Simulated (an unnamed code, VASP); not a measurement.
Ir: VASP beside the unnamed code

```xyz
4
Lattice="2.7325 0.0000 0.0000 -1.3662 2.3664 0.0000 0.0000 0.0000 8.9271" Properties=species:S:1:pos:R:3 pbc="T T T"
Ir    1.3662    2.3664    8.9271
Ir    1.3662    2.3664    4.4636
Ir    0.0000    1.5776    2.2318
Ir    1.3662    0.7888    6.6953
```

Alike in both runs: task single point; functional LDA; k mesh 15 × 15 × 4; occupations fermi-dirac, width 0.1 eV; no spin polarisation.

|  | VASP | unnamed code |
| --- | --- | --- |
| version | VASP 6.6.1 | unnamed code |
| potentials or method | VASP PAW LDA potentials, release 64 (Ir), cutoff 500 eV | plane waves (420 eV) with PAW, scalar-relativistic |
| valence electrons in the cell | 36 | 68 |

The unnamed code gave:

| Property | Result |
| --- | --- |
| pressure (GPa) | -14.4 |
| traceless stress, the component that is largest in VASP (GPa) | -0.04 |

Problem. Estimate VASP's values.

Solution. Pressure (GPa): -12.3; traceless stress, the component that is largest in VASP (GPa): -0.05.

LDA's correlation is that of Perdew and Zunger in VASP and of Perdew and Wang (1992) in the unnamed code. VASP's potentials hold 36 valence electrons a cell and the unnamed code's 68, so a difference there can come from the potentials and not from the codes.

Spin-orbit coupling is off throughout.
